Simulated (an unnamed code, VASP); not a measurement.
**GaP in VASP and in the unnamed code**

```
Ga P
1.0
     0.00000    2.69573    2.69573
     2.69573    0.00000    2.69573
     2.69573    2.69573    0.00000
Ga P
1 1
Direct
  0.00000 0.00000 0.00000
  0.25000 0.25000 0.25000
```

Alike in both runs: functional LDA; k mesh 10 × 10 × 10; occupations gaussian, width 0.02 eV; no spin polarisation.

The unnamed code relaxed the structure, and its values are those at the end. VASP's run is a single point on that final structure, the one shown.

|  | VASP | unnamed code |
| --- | --- | --- |
| version | VASP 6.6.1 | unnamed code |
| potentials or method | VASP PAW LDA potentials, release 64 (Ga_d, P), cutoff 500 eV | scalar-relativistic, plane waves, PAW |
| valence electrons in the cell | 18 | 18 |

VASP gave:

| Quantity | Value |
| --- | --- |
| gap on the k mesh at the Fermi level (eV) | 1.40 |
| least direct gap on the mesh (eV) | 1.91 |
| pressure (GPa) | 0.1 |

Question: What did the unnamed code give for the same quantities?

Answer: gap on the k mesh at the Fermi level (eV): 1.40; least direct gap on the mesh (eV): 1.88; pressure (GPa): 0.0.

LDA's correlation is that of Perdew and Zunger in VASP and of Perdew and Wang (1992) in the unnamed code.

Run times:

|  | VASP | unnamed code |
| --- | --- | --- |
| wall time | not given | 1.9 s |
| run on | 1 core | 8 threads |
| processor | Intel Xeon 8259CL | AMD EPYC 7R43 (Zen 3) |
| launch command | `mpirun -np 1 vasp_std > vasp.out` | `dft run input.yaml --threads 8 --pin off --max-ram 24576MiB --backend cpu --events-out ev --progress --plain --runs-dir out` |

Each run was timed once on a host shared with other jobs, which can slow it. The unnamed code's time covers its whole relaxation, of 5 steps. The unnamed code was a development build.
